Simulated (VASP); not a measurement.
# Bi2Se3 (R-3m) in VASP: notebook

The runs below take Bi2Se3 through electric field gradients, with PBEsol.

All numbers are computed with VASP 6.6.1; they aren't measurements. Logs are shortened: lines on timing, memory, paths and dates and some standing lists are left out, and cuts for length are marked.

## (1) The cell of the first run

The structure is trigonal, space group R-3m (No. 166). Conventional cell: a = 4.143 Å, b = 4.143 Å, c = 28.636 Å, α = 90.00°, β = 90.00°, γ = 120.00°. Bi (site symmetry 3m) has 6 Se at 2.85 to 3.07 Å within 3.8 Å. Se (site symmetry -3m) has 6 Bi at 3.07 Å and 12 Se at 4.14 to 4.23 Å within 4.3 Å. Se (site symmetry 3m) has 3 Bi at 2.85 Å and 3 Se at 3.52 Å within 3.8 Å.

## (2) Electric field gradients, PBEsol

The input, INCAR:

```
SYSTEM = Bi2Se3
  ALGO = Normal
  EDIFF = 1E-8
  ENCUT = 520
  GGA = PS
  ISIF = 2
  ISMEAR = -1
  LASPH = .True.
  LCHARG = .False.
  LEFG = .True.
  LREAL = .False.
  LWAVE = .False.
  NBANDS = 32
  NELM = 100
  PREC = Accurate
  SIGMA = 0.03
```

The input, KPOINTS:

```
k-points
0
Gamma
  6 6 6
  0 0 0
```

The input, POSCAR:

```
Bi2Se3
1.0
    2.0714992968      1.1959806766      9.5453300000
   -2.0714992968      1.1959806766      9.5453300000
    0.0000000000     -2.3919613533      9.5453300000
Bi Se
2 3
Direct
    0.4008000000      0.4008000000      0.4008000000
    0.5992000000      0.5992000000      0.5992000000
    0.0000000000      0.0000000000      0.0000000000
    0.2117000000      0.2117000000      0.2117000000
    0.7883000000      0.7883000000      0.7883000000
```

Potentials or basis: VASP PAW PBE potentials, release 64 (Bi_d, Se).

The run is started by

```sh
cat potpaw_PBE.64/Bi_d/POTCAR potpaw_PBE.64/Se/POTCAR > POTCAR
mpirun -np 1 vasp_std > vasp.out
```

OUTCAR:

```text
SYSTEM = Bi2Se3
   EDIFF = 1E-8
   ENCUT = 520
   GGA = PS
   ISIF = 2
   ISMEAR = -1
   LASPH = .True.
   LREAL = .False.
   NELM = 100
   PREC = Accurate

 ion  position               nearest neighbor table
   1  0.401  0.401  0.401-   5 2.85   5 2.85   5 2.85   3 3.07   3 3.07   3 3.07
   2  0.599  0.599  0.599-   4 2.85   4 2.85   4 2.85   3 3.07   3 3.07   3 3.07
   3  0.000  0.000  0.000-   2 3.07   1 3.07   2 3.07   2 3.07   1 3.07   1 3.07
   4  0.212  0.212  0.212-   2 2.85   2 2.85   2 2.85
   5  0.788  0.788  0.788-   1 2.85   1 2.85   1 2.85

  LATTYP: Found a trigonal (rhomboedric) cell.
 ALAT       =     9.8404676680
 COS(alpha) =     0.9113725817

  Lattice vectors:

 A1 = (   2.0714992968,   1.1959806766,   9.5453300000)
 A2 = (  -2.0714992968,   1.1959806766,   9.5453300000)
 A3 = (   0.0000000000,  -2.3919613533,   9.5453300000)

Analysis of symmetry for initial positions (statically):
=====================================================================
 Subroutine PRICEL returns:
 Original cell was already a primitive cell.

 Routine SETGRP: Setting up the symmetry group for a
 trigonal (rhombohedral) supercell.

 Subroutine GETGRP returns: Found 12 space group operations
 (whereof 12 operations were pure point group operations)
 out of a pool of 12 trial point group operations.

The static configuration has the point symmetry D_3d.

Analysis of symmetry for dynamics (positions and initial velocities):
=====================================================================
 Subroutine PRICEL returns:
 Original cell was already a primitive cell.

 Routine SETGRP: Setting up the symmetry group for a
 trigonal (rhombohedral) supercell.

 Subroutine GETGRP returns: Found 12 space group operations
 (whereof 12 operations were pure point group operations)
 out of a pool of 12 trial point group operations.

The dynamic configuration has the point symmetry D_3d.

 Subroutine INISYM returns: Found 12 space group operations
 (whereof 12 operations are pure point group operations),
 and found     1 'primitive' translations

----------------------------------------------------------------------------------------

                                     Primitive cell

  volume of cell :     141.8898

  direct lattice vectors                    reciprocal lattice vectors
     2.071499297  1.195980677  9.545330000     0.241371069  0.139355652  0.034921091
    -2.071499297  1.195980677  9.545330000    -0.241371069  0.139355652  0.034921091
     0.000000000 -2.391961353  9.545330000     0.000000000 -0.278711303  0.034921091

  length of vectors
     9.840467668  9.840467668  9.840467668     0.280890500  0.280890500  0.280890500

  position of ions in fractional coordinates (direct lattice)
     0.400800000  0.400800000  0.400800000
     0.599200000  0.599200000  0.599200000
     0.000000000  0.000000000  0.000000000
     0.211700000  0.211700000  0.211700000
     0.788300000  0.788300000  0.788300000

  ion indices of the primitive-cell ions
   primitive index   ion index
                 1           1
                 2           2
                 3           3
                 4           4
                 5           5

----------------------------------------------------------------------------------------

 KPOINTS: k-points

Automatic generation of k-mesh.
 Grid dimensions read from file:
 generate k-points for:    6    6    6

 Generating k-lattice:

[... 44 lines left out ...]
   number of dos      NEDOS =    301   number of ions     NIONS =      5
   total plane-waves  NPLWV = 512000
   dimension x,y,z NGX =    80 NGY =   80 NGZ =   80
   dimension x,y,z NGXF=   160 NGYF=  160 NGZF=  160
   ions per type =               2   3
   NGX,Y,Z   is equivalent  to a cutoff of  13.52, 13.52, 13.52 a.u.
   NGXF,Y,Z  is equivalent  to a cutoff of  27.03, 27.03, 27.03 a.u.
 SYSTEM =  Bi2Se3
   PREC   = accura    normal or accurate (medium, high low for compatibility)
   ISTART =      0    job   : 0-new  1-cont  2-samecut
   ICHARG =      2    charge: 1-file 2-atom 10-const
   ISPIN  =      1    spin polarized calculation?
   LNONCOLLINEAR =      F non collinear calculations
   LSORBIT =      F    spin-orbit coupling
   LASPH  =      T    aspherical Exc in radial PAW
   ENCUT  =  520.0 eV  38.22 Ry    6.18 a.u.  18.30 18.30 18.30*2*pi/ulx,y,z
   NELM   =    100;   NELMIN=  2; NELMDL= -5     # of ELM steps
   EDIFF  = 0.1E-07   stopping-criterion for ELM
   LREAL  =      F    real-space projection
   EDIFFG = 0.1E-06   stopping-criterion for IOM
   NSW    =      0    number of steps for IOM
   IBRION =     -1    ionic relax: 0-MD 1-quasi-New 2-CG
   NFREE  =      0    steps in history (QN), initial steepest desc. (CG)
   ISIF   =      2    stress and relaxation
   ISYM   =      2    0-nonsym 1-usesym 2-fastsym
   POTIM  = 0.5000    time-step for ionic-motion
   TEBEG  =    0.0;   TEEND  =   0.0 temperature during run
   PSTRESS=    0.0 pullay stress
   NELECT =      48.0000    total number of electrons
   NUPDOWN=      -1.0000    fix difference up-down
   EMIN   =  10.00;   EMAX   =-10.00  energy-range for DOS
   EFERMI =   0.00;   METHOD = LEGACY
   ISMEAR =    -1;   SIGMA  =   0.03  broadening in eV -4-tet -1-fermi 0-gaus
   EFERMI_NEDOS =   21; number of points for ismear=-14 and -15
   IALGO  =     38    algorithm
   IMIX   =      4    mixing-type and parameters
     AMIX     =   0.40;   BMIX     =  1.00
     AMIX_MAG =   1.60;   BMIX_MAG =  1.00
  volume/ion in A,a.u.               =      28.38       191.50
  Fermi-wavevector in a.u.,A,eV,Ry     =   1.140700  2.155611 17.703860  1.301197
  Thomas-Fermi vector in A             =   2.277402
   LORBIT       =      0    0 simple, 1 ext, 2 COOP (PROOUT), +10 PAW based schemes
   GGA     = PS    functional components
   LHFCALC =     F    Hartree Fock is set to
   AEXX    =    0.0000 exact exchange contribution
   IVDW    =     0    specifies the selected vdW correction
   LEPSILON=     F    determine dielectric tensor
   LRPA    =     F    only Hartree local field effects (RPA)
 non-spin polarized calculation
  energy-cutoff  :      520.00
  volume of cell :      141.89
 maximum number of plane-waves:      3848
 NGX is ok and might be reduce to    80

 number of electron      47.9999997 magnetization

 Free energy of the ion-electron system (eV)
  ---------------------------------------------------
  ext. energy  EPLUGINS =         0.00000000
  ---------------------------------------------------
  free energy    TOTEN  =       -22.04967068 eV

  energy without entropy =      -22.04950492  energy(sigma->0) =      -22.04958780

 E-fermi :   4.8923     XC(G=0):  -9.6813

 val. band max:        4.8215365480   @ k =   0.0000   0.0000   0.0000
 cond. band min:       4.9630736517   @ k =   0.0000   0.0000   0.0000
 fundamental gap:      0.1415371037
 Fermi energy:         4.8923034499

 k-point     1 :       0.0000    0.0000    0.0000
  band No.  band energies     occupation
      1     -18.2055      2.00000
      2     -18.2055      2.00000
      3     -18.2037      2.00000
      4     -18.2037      2.00000
      5     -18.1951      2.00000
      6     -18.1925      2.00000
[... 829 lines left out ...]
     31       9.7417      0.00000
     32      11.2145      0.00000

 [... further k-points ...]

------------------------ aborting loop because EDIFF is reached ----------------------------------------

  FORCE on cell =-STRESS in cart. coord.  units (eV):
  Direction    XX          YY          ZZ          XY          YZ          ZX
  --------------------------------------------------------------------------------------
  -------------------------------------------------------------------------------------
  Total       -0.2760964     -0.2760964     -0.2365607      0.0000000      0.0000000      0.0000000
  in kB       -3.1175983     -3.1175983     -2.6711732      0.0000000      0.0000000      0.0000000
  external PRESSURE =      -2.9687899 kB  Pullay stress =       0.0000000 kB

 VOLUME and BASIS-vectors are now :
 -----------------------------------------------------------------------------
  energy-cutoff  :      520.00
  volume of cell :      141.89
      direct lattice vectors                 reciprocal lattice vectors
     2.071499297  1.195980677  9.545330000     0.241371069  0.139355652  0.034921091
    -2.071499297  1.195980677  9.545330000    -0.241371069  0.139355652  0.034921091
     0.000000000 -2.391961353  9.545330000     0.000000000 -0.278711303  0.034921091

 POSITION                                       TOTAL-FORCE (eV/Angst)
 -----------------------------------------------------------------------------------
      0.00000     -0.00000     11.47730         0.000000      0.000000     -0.191426
      0.00000     -0.00000     17.15869         0.000000     -0.000000      0.191426
      0.00000      0.00000      0.00000         0.000000      0.000000      0.000000
      0.00000     -0.00000      6.06224         0.000000      0.000000     -0.097355
      0.00000     -0.00000     22.57375         0.000000     -0.000000      0.097355
 -----------------------------------------------------------------------------------
    total drift:                                0.000000      0.000000     -0.000000

  FREE ENERGIE OF THE ION-ELECTRON SYSTEM (eV)
  ---------------------------------------------------
  free  energy   TOTEN  =       -22.0496706822 eV

  energy  without entropy=      -22.0495049229  energy(sigma->0) =      -22.04958780

 Electric field gradients (V/A^2)
---------------------------------------------------------------------
 ion       V_xx      V_yy      V_zz      V_xy      V_xz      V_yz
---------------------------------------------------------------------
   1      -1.921    -1.921     3.842    -0.000    -0.000     0.000
   2      -1.921    -1.921     3.842    -0.000     0.000     0.000
   3     -36.408   -36.408    72.815     0.000     0.000     0.000
   4       6.498     6.498   -12.995    -0.000    -0.000     0.000
   5       6.498     6.498   -12.995     0.000     0.000     0.000
---------------------------------------------------------------------

 Electric field gradients after diagonalization (V/A^2)
 (convention: |V_zz| > |V_xx| > |V_yy|)
----------------------------------------------------------------------
 ion       V_xx      V_yy      V_zz     asymmetry (V_yy - V_xx)/ V_zz
----------------------------------------------------------------------
   1      -1.921    -1.921     3.842       0.000
   2      -1.921    -1.921     3.842       0.000
   3     -36.408   -36.408    72.815       0.000
   4       6.498     6.498   -12.995       0.000
   5       6.498     6.498   -12.995       0.000
----------------------------------------------------------------------

           NMR quadrupolar parameters

 Cq : quadrupolar parameter    Cq=e*Q*V_zz/h
 eta: asymmetry parameters     (V_yy - V_xx)/ V_zz
 Q  : nuclear electric quadrupole moment in mb (millibarn)
----------------------------------------------------------------------
 ion       Cq(MHz)       eta       Q (mb)
----------------------------------------------------------------------
   1       0.009       0.000       1.000
   2       0.009       0.000       1.000
   3       0.176       0.000       1.000
   4      -0.031       0.000       1.000
   5      -0.031       0.000       1.000
----------------------------------------------------------------------
```

Wall time 15 min (1 thread of Intel Xeon Platinum 8259CL at 2.50GHz (Skylake/Cascade Lake), shared host); peak memory 0.94 GiB.

What came out:

```yaml
Free_energy: -22.0497 eV
Pressure: -0.3 GPa
Largest_force: 0.191 eV/Å
Band_gap_on_the_k_mesh: 0.14 eV
Largest_electric_field_gradient_by_atom: Bi +3.8; Se +72.8, -13.0 (each value once) V/Å²
```

Forces on the atoms (eV/Å):
```
Bi   0.000  0.000 -0.191
Bi   0.000  0.000  0.191
Se   0.000  0.000  0.000
Se   0.000  0.000 -0.097
Se   0.000  0.000  0.097
```

Electric field gradients, principal values (V/Å²):
| atom | least | middle | greatest (by size) |
| --- | --- | --- | --- |
| 1 Bi | -1.921 | -1.921 | 3.842 |
| 2 Bi | -1.921 | -1.921 | 3.842 |
| 3 Se | -36.408 | -36.408 | 72.815 |
| 4 Se | 6.498 | 6.498 | -12.995 |
| 5 Se | 6.498 | 6.498 | -12.995 |

Caveat: without QUAD_EFG the Cq values of the log hold for a quadrupole moment of 1 mb, not for the nuclei; the PAW data sets were made with another functional, which shifts forces and pressure a little; spin-orbit coupling is left out, which moves the levels of the heavy elements.

(Part 1 of 3 ends here.)
